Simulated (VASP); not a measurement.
# KBr (Fm-3m) in VASP: elastic constants with PBEsol

Aim: the elastic constants of KBr with PBEsol.

All numbers are computed with VASP 6.6.1; they aren't measurements. Logs are shortened: lines on timing, memory, paths and dates and some standing lists are left out, and cuts for length are marked.

## (1) The cell of the first run

Symmetry: Fm-3m, No. 225, cubic system. Conventional cell: a = 6.549 Å, b = 6.549 Å, c = 6.549 Å, α = 90.00°, β = 90.00°, γ = 90.00°. K (site symmetry m-3m) has 6 Br at 3.27 Å within 4.3 Å. Br (site symmetry m-3m) has 6 K at 3.27 Å within 4.3 Å.

## (2) Elastic constants, PBEsol

INCAR

```
SYSTEM = KBr
ALGO = Normal
EDIFF = 1E-8
ENCUT = 600
GGA = PS
IBRION = 6
ISIF = 3
ISMEAR = 0
LASPH = .True.
LCHARG = .False.
LREAL = .False.
LWAVE = .False.
NBANDS = 15
NELM = 100
NFREE = 2
NSW = 1
POTIM = 0.015
PREC = Accurate
SIGMA = 0.01
```

KPOINTS

```
k-points
0
Gamma
  6 6 6
  0 0 0
```

POSCAR

```
KBr
1.0
    0.0000000000      3.2745000000      3.2745000000
    3.2745000000      0.0000000000      3.2745000000
    3.2745000000      3.2745000000      0.0000000000
K Br
1 1
Direct
    0.0000000000      0.0000000000      0.0000000000
    0.5000000000      0.5000000000      0.5000000000
```

Potentials or basis: VASP PAW PBE potentials, release 64 (K_sv, Br).

Started as:

```sh
$ cat potpaw_PBE.64/K_sv/POTCAR potpaw_PBE.64/Br/POTCAR > POTCAR
$ mpirun -np 1 vasp_std > vasp.out
```

OUTCAR:

```text
SYSTEM = KBr
   EDIFF = 1E-8
   ENCUT = 600
   GGA = PS
   IBRION = 6
   ISIF = 3
   ISMEAR = 0
   LASPH = .True.
   LREAL = .False.
   NELM = 100
   NFREE = 2
   NSW = 1
   POTIM = 0.015
   PREC = Accurate

 ion  position               nearest neighbor table
   1  0.000  0.000  0.000-   2 3.27   2 3.27   2 3.27   2 3.27   2 3.27   2 3.27
   2  0.500  0.500  0.500-   1 3.27   1 3.27   1 3.27   1 3.27   1 3.27   1 3.27

  LATTYP: Found a face centered cubic cell.
 ALAT       =     6.5490000000

  Lattice vectors:

 A1 = (   0.0000000000,   3.2745000000,   3.2745000000)
 A2 = (   3.2745000000,   0.0000000000,   3.2745000000)
 A3 = (   3.2745000000,   3.2745000000,   0.0000000000)

Analysis of symmetry for initial positions (statically):
=====================================================================
 Subroutine PRICEL returns:
 Original cell was already a primitive cell.

 Routine SETGRP: Setting up the symmetry group for a
 face centered cubic supercell.

 Subroutine GETGRP returns: Found 48 space group operations
 (whereof 48 operations were pure point group operations)
 out of a pool of 48 trial point group operations.

The static configuration has the point symmetry O_h .

Analysis of symmetry for dynamics (positions and initial velocities):
=====================================================================
 Subroutine PRICEL returns:
 Original cell was already a primitive cell.

 Routine SETGRP: Setting up the symmetry group for a
 face centered cubic supercell.

 Subroutine GETGRP returns: Found 48 space group operations
 (whereof 48 operations were pure point group operations)
 out of a pool of 48 trial point group operations.

The dynamic configuration has the point symmetry O_h .

 Subroutine INISYM returns: Found 48 space group operations
 (whereof 48 operations are pure point group operations),
 and found     1 'primitive' translations

----------------------------------------------------------------------------------------

                                     Primitive cell

  volume of cell :      70.2207

  direct lattice vectors                    reciprocal lattice vectors
     0.000000000  3.274500000  3.274500000    -0.152695068  0.152695068  0.152695068
     3.274500000  0.000000000  3.274500000     0.152695068 -0.152695068  0.152695068
     3.274500000  3.274500000  0.000000000     0.152695068  0.152695068 -0.152695068

  length of vectors
     4.630842310  4.630842310  4.630842310     0.264475616  0.264475616  0.264475616

  position of ions in fractional coordinates (direct lattice)
     0.000000000  0.000000000  0.000000000
     0.500000000  0.500000000  0.500000000

  ion indices of the primitive-cell ions
   primitive index   ion index
                 1           1
                 2           2

----------------------------------------------------------------------------------------

 KPOINTS: k-points

Automatic generation of k-mesh.
 Grid dimensions read from file:
 generate k-points for:    6    6    6

 Generating k-lattice:

  Cartesian coordinates                     Fractional coordinates (reciprocal lattice)
    -0.025449178  0.025449178  0.025449178     0.166666667  0.000000000  0.000000000
     0.025449178 -0.025449178  0.025449178     0.000000000  0.166666667  0.000000000
     0.025449178  0.025449178 -0.025449178     0.000000000  0.000000000  0.166666667

  Length of vectors
     0.044079269  0.044079269  0.044079269

  Shift w.r.t. Gamma in fractional coordinates (k-lattice)
     0.000000000  0.000000000  0.000000000

 Subroutine IBZKPT returns following result:
 ===========================================

 Found     16 irreducible k-points:

 Following reciprocal coordinates:
            Coordinates               Weight
  0.000000  0.000000  0.000000      1.000000
  0.166667  0.000000  0.000000      8.000000
  0.333333  0.000000  0.000000      8.000000
  0.500000  0.000000  0.000000      4.000000
  0.166667  0.166667  0.000000      6.000000
  0.333333  0.166667  0.000000     24.000000
[... 8 lines left out ...]
 -0.333333  0.333333  0.166667     24.000000
 -0.333333  0.500000  0.166667     12.000000
   k-points           NKPTS =     16   k-points in BZ     NKDIM =     16   number of bands    NBANDS=     15
   number of dos      NEDOS =    301   number of ions     NIONS =      2
   total plane-waves  NPLWV =  64000
   dimension x,y,z NGX =    40 NGY =   40 NGZ =   40
[... 43 lines left out ...]
   LEPSILON=     F    determine dielectric tensor
   LRPA    =     F    only Hartree local field effects (RPA)
 finite differences with symmetry
 non-spin polarized calculation
 Gauss-broadening in eV      SIGMA  =   0.01
  energy-cutoff  :      600.00
  volume of cell :       70.22
 maximum number of plane-waves:      2397
 NGX is ok and might be reduce to    40
   NGX = 19   NGY = 19   NGZ = 19

--------------------------------------- Ionic step        1  -------------------------------------------

 number of electron      16.0000001 magnetization

 Free energy of the ion-electron system (eV)
  ---------------------------------------------------
  ext. energy  EPLUGINS =         0.00000000
  ---------------------------------------------------
  free energy    TOTEN  =        -6.45990473 eV

  energy without entropy =       -6.45990473  energy(sigma->0) =       -6.45990473

------------------------ aborting loop because EDIFF is reached ----------------------------------------

  FORCE on cell =-STRESS in cart. coord.  units (eV):
  Direction    XX          YY          ZZ          XY          YZ          ZX
  --------------------------------------------------------------------------------------
  -------------------------------------------------------------------------------------
  Total        0.0301688      0.0301688      0.0301688     -0.0000000      0.0000000      0.0000000
  in kB        0.6883401      0.6883401      0.6883401     -0.0000000      0.0000000      0.0000000
  external PRESSURE =       0.6883401 kB  Pullay stress =       0.0000000 kB
[... 89 lines left out ...]
  FREE ENERGIE OF THE ION-ELECTRON SYSTEM (eV)
  ---------------------------------------------------
  free  energy   TOTEN  =        -6.4574600843 eV

  energy  without entropy=       -6.4574600843  energy(sigma->0) =       -6.45746008

[... ionic steps 4 to 14 ...]

--------------------------------------- Ionic step       15  -------------------------------------------

 number of electron      16.0000000 magnetization

------------------------ aborting loop because EDIFF is reached ----------------------------------------
[... 67 lines left out ...]
--------------------------------------- Ionic step       17  -------------------------------------------

 number of electron      16.0000001 magnetization

 Free energy of the ion-electron system (eV)
  ---------------------------------------------------
  ext. energy  EPLUGINS =         0.00000000
  ---------------------------------------------------
  free energy    TOTEN  =        -6.45976640 eV

  energy without entropy =       -6.45976640  energy(sigma->0) =       -6.45976640

 E-fermi :  -1.6084     XC(G=0):  -7.6436

 val. band max:       -1.7338794092   @ k =   0.0000   0.0000   0.0000
 cond. band min:       2.6022251719   @ k =   0.0000   0.0000   0.0000
 fundamental gap:      4.3361045811
 Fermi energy:        -1.6083527564

 k-point     1 :       0.0000    0.0000    0.0000
  band No.  band energies     occupation
      1     -29.2969      2.00000
      2     -14.0701      2.00000
      3     -12.8421      2.00000
      4     -12.8421      2.00000
      5     -12.8421      2.00000
      6      -1.7339      2.00000
      7      -1.7339      2.00000
      8      -1.7339      2.00000
      9       2.6022      0.00000
     10       5.7950      0.00000
     11       5.7951      0.00000
     12       5.7951      0.00000
     13       6.6494      0.00000
     14       6.6498      0.00000
[... 401 lines left out ...]
      2     -14.1083      2.00000
      3     -12.9161      2.00000
      4     -12.8624      2.00000
      5     -12.7235      2.00000
      6      -2.5814      2.00000
      7      -2.3804      2.00000
      8      -2.1031      2.00000
      9       5.1355      0.00000
     10       6.2531      0.00000
     11       6.8196      0.00000
     12       7.3958      0.00000
     13       8.0711      0.00000
     14       8.7420      0.00000
     15       9.7728      0.00000

 [... further k-points ...]

------------------------ aborting loop because EDIFF is reached ----------------------------------------

  FORCE on cell =-STRESS in cart. coord.  units (eV):
  Direction    XX          YY          ZZ          XY          YZ          ZX
  --------------------------------------------------------------------------------------
  -------------------------------------------------------------------------------------
  Total        0.0325272      0.0303813      0.0303813      0.0000000      0.0000000      0.0000000
  in kB        0.7421509      0.6931905      0.6931905      0.0000000      0.0000000      0.0000000
  external PRESSURE =       0.7095106 kB  Pullay stress =       0.0000000 kB
[... 17 lines left out ...]
  FREE ENERGIE OF THE ION-ELECTRON SYSTEM (eV)
  ---------------------------------------------------
  free  energy   TOTEN  =        -6.4597663983 eV

  energy  without entropy=       -6.4597663983  energy(sigma->0) =       -6.45976640

 INTERNAL STRAIN TENSORS FROM STRAINED CELLS
 ============================================

 INTERNAL STRAIN TENSOR FOR ION    1 for displacements in x,y,z  (eV/Angst):
          X           Y           Z          XY          YZ          ZX
  --------------------------------------------------------------------------------
  x     0.00000     0.00000     0.00000    -0.00000     0.00000     0.00000
  y     0.00000    -0.00000    -0.00000     0.00000     0.00000    -0.00000
  z     0.00000    -0.00000     0.00000     0.00000    -0.00000     0.00000

 INTERNAL STRAIN TENSORS FROM DISPLACED ATOMS
 ============================================

 INTERNAL STRAIN TENSOR FOR ION    1 for displacements in x,y,z  (eV/Angst):
          X           Y           Z          XY          YZ          ZX
  --------------------------------------------------------------------------------
  x     0.00000     0.00000     0.00000     0.00000     0.00000     0.00000
  y     0.00000     0.00000     0.00000     0.00000     0.00000     0.00000
  z     0.00000     0.00000     0.00000     0.00000     0.00000     0.00000

 INTERNAL STRAIN TENSOR FOR ION    2 for displacements in x,y,z  (eV/Angst):
          X           Y           Z          XY          YZ          ZX
  --------------------------------------------------------------------------------
  x     0.00000     0.00000     0.00000     0.00000     0.00000     0.00000
  y     0.00000     0.00000     0.00000     0.00000     0.00000     0.00000
  z     0.00000     0.00000     0.00000     0.00000     0.00000     0.00000

 Eigenvectors and eigenvalues of the dynamical matrix
 ----------------------------------------------------

   1 f  =    3.386069 THz    21.275299 2PiTHz  112.947104 cm-1    14.003650 meV
             X         Y         Z           dx          dy          dz
      0.000000  0.000000  0.000000    -0.819442    0.000000    0.000000
      3.274500  3.274500  3.274500     0.573163    0.000000    0.000000
[... 21 lines left out ...]
   6 f/i=    0.000121 THz     0.000763 2PiTHz    0.004052 cm-1     0.000502 meV
             X         Y         Z           dx          dy          dz
      0.000000  0.000000  0.000000     0.000000   -0.573163    0.000000
      3.274500  3.274500  3.274500     0.000000   -0.819442    0.000000

--------------------------------------------------------------------------------------------------------

 ELASTIC MODULI CONTR FROM IONIC RELAXATION (kBar)
 Direction    XX          YY          ZZ          XY          YZ          ZX
 --------------------------------------------------------------------------------
 XX           0.0000      0.0000      0.0000      0.0000      0.0000      0.0000
 YY           0.0000      0.0000      0.0000      0.0000      0.0000      0.0000
 ZZ           0.0000      0.0000      0.0000      0.0000      0.0000      0.0000
 XY           0.0000      0.0000      0.0000      0.0000      0.0000      0.0000
 YZ           0.0000      0.0000      0.0000      0.0000      0.0000      0.0000
 ZX           0.0000      0.0000      0.0000      0.0000      0.0000      0.0000
 --------------------------------------------------------------------------------

 TOTAL ELASTIC MODULI (kBar)
 Direction    XX          YY          ZZ          XY          YZ          ZX
 --------------------------------------------------------------------------------
 XX         376.1280     48.0607     48.0607      0.0000      0.0000     -0.0000
 YY          48.0607    376.1280     48.0607      0.0000      0.0000     -0.0000
 ZZ          48.0607     48.0607    376.1280      0.0000      0.0000     -0.0000
 XY           0.0000      0.0000      0.0000     49.7432      0.0000      0.0000
 YZ           0.0000      0.0000      0.0000      0.0000     49.7432      0.0000
 ZX          -0.0000     -0.0000     -0.0000      0.0000      0.0000     49.7432
 --------------------------------------------------------------------------------
```

Run time: 18 min. Hardware: 1 thread of AMD EPYC 7R13 (Zen 3), shared host; peak memory 0.3 GiB.

Results:

| Quantity | Value |
| --- | --- |
| Elastic constants C11, C12, C44 | 38, 5, 5 GPa |
| Voigt bulk modulus | 16 GPa |
| Highest phonon frequency at Γ, LO-TO splitting left out | 113 cm⁻¹ |

Phonon frequencies in cm⁻¹ (negative: imaginary):
```tsv
q point	frequencies
(0.000, 0.000, 0.000)	0 0 0 113 113 113
```

Elastic tensor in Voigt notation (GPa, in the Cartesian axes of the cell as first typed):
```
38  5  5  0  0  0
 5 38  5  0  0  0
 5  5 38  0  0  0
 0  0  0  5  0  0
 0  0  0  0  5  0
 0  0  0  0  0  5
```

Clamped-ion elastic tensor (GPa):
```
38  5  5  0  0  0
 5 38  5  0  0  0
 5  5 38  0  0  0
 0  0  0  5  0  0
 0  0  0  0  5  0
 0  0  0  0  0  5
```

Pressure term: the cell is under a pressure of 0.07 GPa, the mean of the first three numbers on OUTCAR's first "in kB" line. With IBRION = 6, VASP's tables follow a convention in which the nine constants of the upper-left block (C11, C12, …, C33) lack the cell's pressure, while stability, moduli and sound speeds follow from the slopes of stress against strain, which include it. So 0.07 GPa was added to those nine, and the others, such as C44, are unchanged. The table in the OUTCAR excerpt is as VASP printed it.

Caveat: the PAW data sets were made with another functional, which shifts forces and pressure a little.
